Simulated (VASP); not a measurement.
# NiO (R-3m) in VASP: further runs

Aim: see how the results for NiO move with the level of theory and the settings. Levels: PBE+U, PBEsol+U. Tasks: single point.

All numbers are computed with VASP 6.6.1; they aren't measurements. Logs are shortened: lines on timing, memory, paths and dates and some standing lists are left out, and cuts for length are marked.

## 1. The cell of the first run

The typed cell holds 4 atoms: a = 2.987 Å, b = 2.987 Å, c = 5.969 Å, α = 59.98°, β = 59.98°, γ = 60.00°.

## 2. Single point, PBE+U, collinear spin, antiferromagnetic start (9.41 Å³/atom)

Contents of INCAR:

```
SYSTEM = NiO
PREC     = Accurate       ! precision mode
ENCUT    = 520            ! plane-wave cutoff, eV
EDIFF    = 1E-6           ! SCF threshold, eV
ISMEAR   = 0              ! smearing method
SIGMA    = 0.05           ! smearing width, eV
LREAL    = .False.        ! projectors in reciprocal space
LASPH    = .True.         ! aspherical terms in the spheres
NELM     = 150            ! most SCF steps
ALGO     = Normal         ! electronic algorithm
ISIF     = 2              ! what is computed and relaxed
LWAVE    = .False.        ! write WAVECAR
LCHARG   = .False.        ! write CHGCAR
ISPIN    = 2              ! spin polarisation
MAGMOM   = 1.85 -1.85 0 0 ! initial moments
LORBIT   = 11             ! projections on sites
LMAXMIX  = 4              ! l up to which the mixer works
LDAU     = .True.         ! DFT+U
LDAUTYPE = 2            
LDAUL    = 2 -1           ! shell
LDAUU    = 6.2 0          ! U, eV
LDAUJ    = 0 0          
LDAUPRINT= 1            
GGA      = PE             ! functional
NBANDS   = 28             ! bands
```

Contents of KPOINTS:

```
regular mesh
0
Gamma
  10 10 5
  0 0 0
```

Contents of POSCAR:

```
NiO
1.0
    0.0000000000      2.1118974721      2.1118974721
    2.1118974721      0.0000000000      2.1118974721
    4.2208263239      4.2208263239      0.0029686203
Ni O
2 2
Direct
    0.0000000000      0.0000000000      0.0000000000
    0.0000000000      0.0000000000      0.5000000000
    0.5000000045      0.5000000045      0.2499999932
    0.4999999955      0.4999999955      0.7500000068
```

Potentials or basis: VASP PAW PBE potentials, release 64 (Ni, O).

On the command line:

```bash
> cat potpaw_PBE.64/Ni/POTCAR potpaw_PBE.64/O/POTCAR > POTCAR
> mpirun -np 1 vasp_std > vasp.out
```

OUTCAR:

```text
SYSTEM = NiO
   PREC = Accurate
   ENCUT = 520
   EDIFF = 1E-6
   ISMEAR = 0
   LREAL = .False.
   LASPH = .True.
   NELM = 150
   ISIF = 2
   ISPIN = 2
   LORBIT = 11
   GGA = PE

 ion  position               nearest neighbor table
   1  0.000  0.000  0.000-   3 2.11   3 2.11   4 2.11   4 2.11   3 2.11   4 2.11   2 2.98   2 2.98
                             2 2.98   2 2.98   2 2.98   2 2.98
   2  0.000  0.000  0.500-   3 2.11   4 2.11   3 2.11   4 2.11   4 2.11   3 2.11   1 2.98   1 2.98
                             1 2.98   1 2.98   1 2.98   1 2.98
   3  0.500  0.500  0.250-   1 2.11   1 2.11   1 2.11   2 2.11   2 2.11   2 2.11
   4  0.500  0.500  0.750-   1 2.11   1 2.11   1 2.11   2 2.11   2 2.11   2 2.11

  LATTYP: Found a trigonal (rhomboedric) cell.
 ALAT       =     5.1682237433
 COS(alpha) =     0.8330205421

  Lattice vectors:

 A1 = (   4.2208263239,   2.1089288518,  -2.1089288518)
 A2 = (   2.1089288518,   2.1089288518,  -4.2208263239)
 A3 = (   2.1089288518,   4.2208263239,  -2.1089288518)

Analysis of symmetry for initial positions (statically):
=====================================================================
 Subroutine PRICEL returns following result:

  LATTYP: Found a trigonal (rhomboedric) cell.
 ALAT       =     2.9845752849
 COS(alpha) =     0.4992965497
[... 12 lines left out ...]
 Subroutine GETGRP returns: Found 12 space group operations
 (whereof 12 operations were pure point group operations)
 out of a pool of 12 trial point group operations.

The static configuration has the point symmetry D_3d.

Analysis of symmetry for dynamics (positions and initial velocities):
=====================================================================
 Subroutine PRICEL returns following result:

  LATTYP: Found a trigonal (rhomboedric) cell.
 ALAT       =     2.9845752849
 COS(alpha) =     0.4992965497
[... 12 lines left out ...]
 Subroutine GETGRP returns: Found 12 space group operations
 (whereof 12 operations were pure point group operations)
 out of a pool of 12 trial point group operations.

The dynamic configuration has the point symmetry D_3d.

Analysis of structural, dynamic, and magnetic symmetry:
=====================================================================
 Subroutine PRICEL returns following result:

  LATTYP: Found a trigonal (rhomboedric) cell.
 ALAT       =     2.9845752849
[... 220 lines left out ...]
  o =  0.9809  v =  0.8148  0.4530 -0.0000  0.3618  0.0000  0.0000  0.0000  0.0000  0.0000  0.0000      0.0000  0.0000  0.0000  0.0000  0.0000  0.0000  0.0000  0.0000  0.0000  0.0000
  o =  0.9809  v = -0.5774  0.5774  0.0000  0.5774  0.0000  0.0000  0.0000  0.0000  0.0000  0.0000      0.0000  0.0000  0.0000  0.0000  0.0000  0.0000  0.0000  0.0000  0.0000  0.0000
  o =  0.9827  v =  0.0000  0.0000  0.0000  0.0000  0.0000  0.5774 -0.5774  0.0000 -0.5774 -0.0000      0.0000  0.0000  0.0000  0.0000  0.0000  0.0000  0.0000  0.0000  0.0000  0.0000
  o =  0.9827  v =  0.0000  0.0000  0.0000  0.0000  0.0000  0.8116  0.3282  0.0004  0.4834  0.0000      0.0000  0.0000  0.0000  0.0000  0.0000  0.0000  0.0000  0.0000  0.0000  0.0000
  o =  0.9827  v =  0.0000  0.0000  0.0000  0.0000  0.0000 -0.0896 -0.7476 -0.0000  0.6580  0.0004      0.0000  0.0000  0.0000  0.0000  0.0000  0.0000  0.0000  0.0000  0.0000  0.0000
  o =  1.0269  v =  0.0000  0.0000  0.0000  0.0000  0.0000  0.0000  0.0003  0.0000 -0.0003  1.0000      0.0000  0.0000  0.0000  0.0000  0.0000  0.0000  0.0000  0.0000  0.0000  0.0000
  o =  1.0269  v =  0.0000  0.0000  0.0000  0.0000  0.0000  0.0003  0.0002 -1.0000  0.0002  0.0000      0.0000  0.0000  0.0000  0.0000  0.0000  0.0000  0.0000  0.0000  0.0000  0.0000

 number of electron      32.0000031 magnetization      -0.0000000

 Free energy of the ion-electron system (eV)
  ---------------------------------------------------
  ext. energy  EPLUGINS =         0.00000000
  ---------------------------------------------------
  free energy    TOTEN  =       -20.46387850 eV

  energy without entropy =      -20.46387850  energy(sigma->0) =      -20.46387850

 E-fermi :   6.1110     XC(G=0): -12.4545

 val. band max:        5.8405720787   @ k =   0.0000   0.0000   0.4000
 cond. band min:       9.0613695871   @ k =   0.0000   0.0000   0.0000
 fundamental gap:      3.2207975083
 Fermi energy:         6.1110005887

 spin component 1

 k-point     1 :       0.0000    0.0000    0.0000
  band No.  band energies     occupation
      1     -12.1242      1.00000
      2     -10.7672      1.00000
      3      -0.8551      1.00000
      4      -0.2442      1.00000
      5      -0.2441      1.00000
      6       1.6414      1.00000
[... 1481 lines left out ...]
     27      23.9564      0.00000
     28      27.3094      0.00000

 [... further k-points ...]
[... 5 lines left out ...]
  --------------------------------------------------------------------------------------
  -------------------------------------------------------------------------------------
  Total       -1.1409005     -1.1409005     -1.1409005      0.0015099     -0.0015099     -0.0015099
  in kB      -48.5666302    -48.5666302    -48.5666302      0.0642727     -0.0642727     -0.0642727
  external PRESSURE =     -48.5666302 kB  Pullay stress =       0.0000000 kB

 VOLUME and BASIS-vectors are now :
 -----------------------------------------------------------------------------
  energy-cutoff  :      520.00
  volume of cell :       37.64
      direct lattice vectors                 reciprocal lattice vectors
     0.000000000  2.111897472  2.111897472    -0.236837205  0.236670631  0.236837205
     2.111897472  0.000000000  2.111897472     0.236670631 -0.236837205  0.236837205
     4.220826324  4.220826324  0.002968620     0.118501889  0.118501889 -0.118501889

 POSITION                                       TOTAL-FORCE (eV/Angst)
 -----------------------------------------------------------------------------------
      0.00000      0.00000      0.00000        -0.000000      0.000000     -0.000000
      2.11041      2.11041      0.00148        -0.000000      0.000000     -0.000000
      2.11116      2.11116      2.11264         0.000000     -0.000000     -0.000000
      4.22157      4.22157      2.11412        -0.000000      0.000000      0.000000
 -----------------------------------------------------------------------------------
    total drift:                               -0.000000     -0.000000      0.000000

  FREE ENERGIE OF THE ION-ELECTRON SYSTEM (eV)
  ---------------------------------------------------
  free  energy   TOTEN  =       -20.4638784951 eV

  energy  without entropy=      -20.4638784951  energy(sigma->0) =      -20.46387850

 total charge

# of ion       s       p       d       tot
------------------------------------------
    1        0.332   0.398   8.215   8.945
    2        0.332   0.398   8.215   8.945
    3        1.550   3.457   0.000   5.006
    4        1.550   3.457   0.000   5.006
--------------------------------------------------
tot          3.764   7.709  16.430  27.904

 magnetization (x)

# of ion       s       p       d       tot
------------------------------------------
    1       -0.001  -0.005   1.760   1.755
    2        0.001   0.005  -1.760  -1.755
    3        0.000   0.000   0.000   0.000
    4        0.000   0.000   0.000   0.000
--------------------------------------------------
tot          0.000   0.000   0.000   0.000
```

OSZICAR:

```text
N       E                     dE             d eps       ncg     rms          rms(c)
DAV:   1     0.262482556577E+03    0.26248E+03   -0.14701E+04  6792   0.151E+03
DAV:   2     0.925328303248E+01   -0.25323E+03   -0.22596E+03  6620   0.337E+02
DAV:   3    -0.187591649368E+02   -0.28012E+02   -0.26570E+02  7200   0.121E+02
DAV:   4    -0.193235021866E+02   -0.56434E+00   -0.56245E+00  6988   0.175E+01
DAV:   5    -0.193330677829E+02   -0.95656E-02   -0.95645E-02  7632   0.225E+00    0.209E+01
DAV:   6    -0.187963737116E+02    0.53669E+00   -0.15396E+01  9024   0.947E+01    0.240E+01
DAV:   7    -0.200641620533E+02   -0.12678E+01   -0.39385E+00  7680   0.345E+01    0.121E+01
DAV:   8    -0.202734421114E+02   -0.20928E+00   -0.78927E-01  8504   0.158E+01    0.853E+00
DAV:   9    -0.204530132838E+02   -0.17957E+00   -0.15230E-01  7384   0.118E+01    0.169E+00
DAV:  10    -0.204601494687E+02   -0.71362E-02   -0.59953E-02  8504   0.446E+00    0.386E-01
DAV:  11    -0.204631790426E+02   -0.30296E-02   -0.25286E-02  6836   0.123E+00    0.155E-01
DAV:  12    -0.204636397081E+02   -0.46067E-03   -0.22082E-04  9772   0.200E-01    0.964E-02
DAV:  13    -0.204638188327E+02   -0.17912E-03   -0.18350E-04  8020   0.363E-01    0.395E-02
DAV:  14    -0.204638658699E+02   -0.47037E-04   -0.76865E-05  8400   0.184E-01    0.150E-02
DAV:  15    -0.204638735498E+02   -0.76799E-05   -0.20578E-05  8380   0.643E-02    0.115E-02
DAV:  16    -0.204638775849E+02   -0.40351E-05   -0.52573E-06  8656   0.539E-02    0.487E-03
DAV:  17    -0.204638784951E+02   -0.91020E-06   -0.21635E-06  7544   0.247E-02
   1 F= -.20463878E+02 E0= -.20463878E+02  d E =-.444607E-16  mag=    -0.0000
```

stdout:

```text
POSCAR found type information on POSCAR NiO
 POSCAR found :  2 types and       4 ions
 scaLAPACK will be used
 LDA part: xc-table for (Slater+PW92), standard interpolation
 POSCAR, INCAR and KPOINTS ok, starting setup
 FFT: planning ... GRIDC
 FFT: planning ... GRID_SOFT
 FFT: planning ... GRID
 WAVECAR not read
 entering main loop
```

Run time: 56 s. Hardware: 1 thread of Intel Xeon 6975P-C (Granite Rapids), shared host; peak memory 0.24 GiB.

Results:

- Free energy: -20.4639 eV
- Pressure: -4.9 GPa
- Band gap on the k mesh: 3.22 eV
- Net moment: 0.00 μB per cell
- Site moments: Ni +1.75, -1.75; O +0.00 μB
- Valence electrons inside the program's atomic spheres: Ni 8.95; O 5.01

Eigenvalues of the final occupation matrices:
```csv
site,spin,trace,eigenvalues
site 1 d,1,5.00,0.98 0.98 0.98 1.03 1.03
site 1 d,2,3.24,0.15 0.15 0.98 0.98 0.98
site 2 d,1,3.24,0.15 0.15 0.98 0.98 0.98
site 2 d,2,5.00,0.98 0.98 0.98 1.03 1.03
```

Caveat: the cell stands under tension.

[end of part 1 of 2]
